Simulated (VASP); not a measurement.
# ZnS (P6_3mc) in VASP: single point with HSE06

Aim: the single point of ZnS with HSE06.

Everything below comes from runs of VASP 6.6.1. Logs are shortened: lines on timing, memory, paths and dates and some standing lists are left out, and cuts for length are marked.

**1. The cell of the first run**

The structure is hexagonal, space group P6_3mc (No. 186). The conventional cell has a = 3.805 Å, b = 3.805 Å, c = 6.244 Å, α = 90.00°, β = 90.00°, γ = 120.00°. Within 3.1 Å of Zn (site symmetry 3m) lie 4 S at 2.33 to 2.34 Å. Within 3.1 Å of S (site symmetry 3m) lie 4 Zn at 2.33 to 2.34 Å.

**2. Single point, HSE06**

POSCAR

```
ZnS
1.0
    3.8054508206      0.0000000000      0.0000000000
   -1.9027254103      3.2956170835      0.0000000000
    0.0000000000      0.0000000000      6.2439930788
Zn S
2 2
Direct
    0.3333333333      0.6666666667      0.0003381272
    0.6666666667      0.3333333333      0.5003381272
    0.3333333333      0.6666666667      0.3746618728
    0.6666666667      0.3333333333      0.8746618728
```

INCAR.step1

```
SYSTEM = ZnS
ALGO = Normal ; EDIFF = 1E-5
ENCUT = 520 ; GGA = PE
ISIF = 2 ; ISMEAR = 0
LASPH = .True. ; LCHARG = .False.
LREAL = .False. ; LWAVE = .True.
NBANDS = 26 ; NELM = 80
PREC = Accurate ; SIGMA = 0.01
```

INCAR.step2

```
SYSTEM = ZnS
ALGO = Normal ; EDIFF = 1E-6
ENCUT = 520 ; GGA = PE
HFSCREEN = 0.2079 ; ISIF = 2
ISMEAR = 0 ; ISTART = 1
LASPH = .True. ; LCHARG = .False.
LHFCALC = .True. ; LREAL = .False.
LWAVE = .False. ; NBANDS = 26
NELM = 80 ; PREC = Accurate
PRECFOCK = Normal ; SIGMA = 0.01
```

KPOINTS

```
k-points
0
Gamma
  6 6 2
  0 0 0
```

Potentials or basis: VASP PAW PBE potentials, release 64 (Zn, S).

On the command line:

```sh
cat potpaw_PBE.64/Zn/POTCAR potpaw_PBE.64/S/POTCAR > POTCAR
cp INCAR.step1 INCAR
mpirun -np 1 vasp_std > vasp.out
cp INCAR.step2 INCAR
mpirun -np 1 vasp_std > vasp.out
```

OUTCAR:

```text
SYSTEM = ZnS
   EDIFF = 1E-6
   ENCUT = 520
   GGA = PE
   HFSCREEN = 0.2079
   ISIF = 2
   ISMEAR = 0
   ISTART = 1
   LASPH = .True.
   LHFCALC = .True.
   LREAL = .False.
   NELM = 80
   PREC = Accurate
   PRECFOCK = Normal

 ion  position               nearest neighbor table
   1  0.333  0.667  0.000-   4 2.33   4 2.33   4 2.33   3 2.34
   2  0.667  0.333  0.500-   3 2.33   3 2.33   3 2.33   4 2.34
   3  0.333  0.667  0.375-   2 2.33   2 2.33   2 2.33   1 2.34
   4  0.667  0.333  0.875-   1 2.33   1 2.33   1 2.33   2 2.34

  LATTYP: Found a hexagonal cell.
 ALAT       =     3.8054508206
 C/A-ratio  =     1.6408024629

  Lattice vectors:

 A1 = (   3.8054508206,   0.0000000000,   0.0000000000)
 A2 = (  -1.9027254103,   3.2956170835,   0.0000000000)
 A3 = (   0.0000000000,   0.0000000000,   6.2439930788)

Analysis of symmetry for initial positions (statically):
=====================================================================
 Subroutine PRICEL returns:
 Original cell was already a primitive cell.

 Routine SETGRP: Setting up the symmetry group for a
 hexagonal supercell.

 Subroutine GETGRP returns: Found 12 space group operations
 (whereof  6 operations were pure point group operations)
 out of a pool of 24 trial point group operations.

The static configuration has the point symmetry C_3v.
 The point group associated with its full space group is C_6v.

Analysis of symmetry for dynamics (positions and initial velocities):
=====================================================================
 Subroutine PRICEL returns:
 Original cell was already a primitive cell.

 Routine SETGRP: Setting up the symmetry group for a
 hexagonal supercell.

 Subroutine GETGRP returns: Found 12 space group operations
 (whereof  6 operations were pure point group operations)
 out of a pool of 24 trial point group operations.

The dynamic configuration has the point symmetry C_3v.
 The point group associated with its full space group is C_6v.

 Subroutine INISYM returns: Found 12 space group operations
 (whereof  6 operations are pure point group operations),
 and found     1 'primitive' translations

----------------------------------------------------------------------------------------

[... 89 lines left out ...]
   IBRION =     -1    ionic relax: 0-MD 1-quasi-New 2-CG
   NFREE  =      0    steps in history (QN), initial steepest desc. (CG)
   ISIF   =      2    stress and relaxation
   ISYM   =      3    0-nonsym 1-usesym 2-fastsym
   POTIM  = 0.5000    time-step for ionic-motion
   TEBEG  =    0.0;   TEEND  =   0.0 temperature during run
   PSTRESS=    0.0 pullay stress
   NELECT =      36.0000    total number of electrons
   NUPDOWN=      -1.0000    fix difference up-down
   EMIN   =  10.00;   EMAX   =-10.00  energy-range for DOS
   EFERMI =   0.00;   METHOD = LEGACY
   ISMEAR =     0;   SIGMA  =   0.01  broadening in eV -4-tet -1-fermi 0-gaus
   EFERMI_NEDOS =   21; number of points for ismear=-14 and -15
   IALGO  =     38    algorithm
   IMIX   =      1    mixing-type and parameters
     AMIX     =   0.40;   BMIX     =  1.00
     AMIX_MAG =   1.60;   BMIX_MAG =  1.00
  volume/ion in A,a.u.               =      19.58       132.11
  Fermi-wavevector in a.u.,A,eV,Ry     =   1.263496  2.387661 21.720645  1.596422
  Thomas-Fermi vector in A             =   2.396850
   LORBIT       =      0    0 simple, 1 ext, 2 COOP (PROOUT), +10 PAW based schemes
   GGA     = PE    functional components
   LHFCALC =     T    Hartree Fock is set to
   PRECFOCK=normal    Normal, Fast or Accurate (Low or Medium for compatibility)
   ENCUT4O =  -1.0   cutoff for four orbital integrals eV
   NKREDX  =     1    reduce k-point grid by
   NKREDY  =     1    reduce k-point grid by
   NKREDZ  =     1    reduce k-point grid by
   AEXX    =    0.2500 exact exchange contribution
   HFSCREEN=    0.2079 screening length (either q_TF or 0.3 A-1)
   HFSCREENC=   0.2079 screening length for correlation (either q_TF or 0.3 A-1)
   ENCUTFOCK=  -1.0 apply spherical cutoff to Coloumb kernel
   IVDW    =     0    specifies the selected vdW correction
   LEPSILON=     F    determine dielectric tensor
   LRPA    =     F    only Hartree local field effects (RPA)
 non-spin polarized calculation
 Gauss-broadening in eV      SIGMA  =   0.01
  energy-cutoff  :      520.00
  volume of cell :       78.31
 maximum number of plane-waves:      2130
  NGX = 24; NGY = 24; NGZ = 36

 number of electron      35.9999978 magnetization

 Free energy of the ion-electron system (eV)
  ---------------------------------------------------
  ext. energy  EPLUGINS =         0.00000000
  ---------------------------------------------------
  free energy    TOTEN  =       -16.73710952 eV

  energy without entropy =      -16.73710952  energy(sigma->0) =      -16.73710952

 E-fermi :   1.5780     XC(G=0):  -7.9957

 val. band max:        1.4776335254   @ k =   0.0000   0.0000   0.0000
 cond. band min:       4.9122388062   @ k =   0.0000   0.0000   0.0000
 fundamental gap:      3.4346052808
 Fermi energy:         1.5780211537

 k-point     1 :       0.0000    0.0000    0.0000
  band No.  band energies     occupation
      1     -12.9349      2.00000
      2     -11.9301      2.00000
      3      -6.4107      2.00000
      4      -6.3968      2.00000
      5      -6.3968      2.00000
      6      -6.3182      2.00000
[... 395 lines left out ...]
     25      12.4876      0.00000
     26      12.4876      0.00000

------------------------ aborting loop because EDIFF is reached ----------------------------------------

  FORCE on cell =-STRESS in cart. coord.  units (eV):
  Direction    XX          YY          ZZ          XY          YZ          ZX
  --------------------------------------------------------------------------------------
  -------------------------------------------------------------------------------------
  Total        0.7905730      0.7905730      0.7127788      0.0000000      0.0000000      0.0000000
  in kB       16.1751109     16.1751109     14.5834430      0.0000000      0.0000000      0.0000000
  external PRESSURE =      15.6445549 kB  Pullay stress =       0.0000000 kB

 VOLUME and BASIS-vectors are now :
 -----------------------------------------------------------------------------
  energy-cutoff  :      520.00
  volume of cell :       78.31
      direct lattice vectors                 reciprocal lattice vectors
     3.805450821  0.000000000  0.000000000     0.262780955  0.151716655  0.000000000
    -1.902725410  3.295617083  0.000000000     0.000000000  0.303433310  0.000000000
     0.000000000  0.000000000  6.243993079     0.000000000  0.000000000  0.160153925

 POSITION                                       TOTAL-FORCE (eV/Angst)
 -----------------------------------------------------------------------------------
     -0.00000      2.19708      0.00211        -0.000000      0.000000     -0.000418
      1.90273      1.09854      3.12411         0.000000      0.000000     -0.000418
     -0.00000      2.19708      2.33939        -0.000000      0.000000      0.000418
      1.90273      1.09854      5.46138         0.000000     -0.000000      0.000418
 -----------------------------------------------------------------------------------
    total drift:                               -0.000000     -0.000001     -0.000470

  FREE ENERGIE OF THE ION-ELECTRON SYSTEM (eV)
  ---------------------------------------------------
  free  energy   TOTEN  =       -16.7371095207 eV

  energy  without entropy=      -16.7371095207  energy(sigma->0) =      -16.73710952
```

OUTCAR.step1:

```text
SYSTEM = ZnS
   EDIFF = 1E-5
   ENCUT = 520
   GGA = PE
   ISIF = 2
   ISMEAR = 0
[... 624 lines left out ...]
     -0.00000      2.19708      0.00211         0.000000     -0.000000      0.005965
      1.90273      1.09854      3.12411         0.000000      0.000000      0.005965
     -0.00000      2.19708      2.33939        -0.000000      0.000000     -0.005965
      1.90273      1.09854      5.46138        -0.000000     -0.000000     -0.005965
 -----------------------------------------------------------------------------------
    total drift:                               -0.000001     -0.000001      0.000466

  FREE ENERGIE OF THE ION-ELECTRON SYSTEM (eV)
  ---------------------------------------------------
  free  energy   TOTEN  =       -13.6728577423 eV

  energy  without entropy=      -13.6728577423  energy(sigma->0) =      -13.67285774
```

Wall time 2.1 h (1 thread of Oxide Virtual Turin-like, shared host); peak memory 0.3 GiB.

Results:

| Quantity | Value |
| --- | --- |
| Free energy | -16.7371 eV |
| Pressure | 1.6 GPa |
| Band gap on the k mesh | 3.43 eV |

Caveat: the k points lie up to 0.50 Å⁻¹ apart; the PAW data sets were made with another functional, which shifts forces and pressure a little.
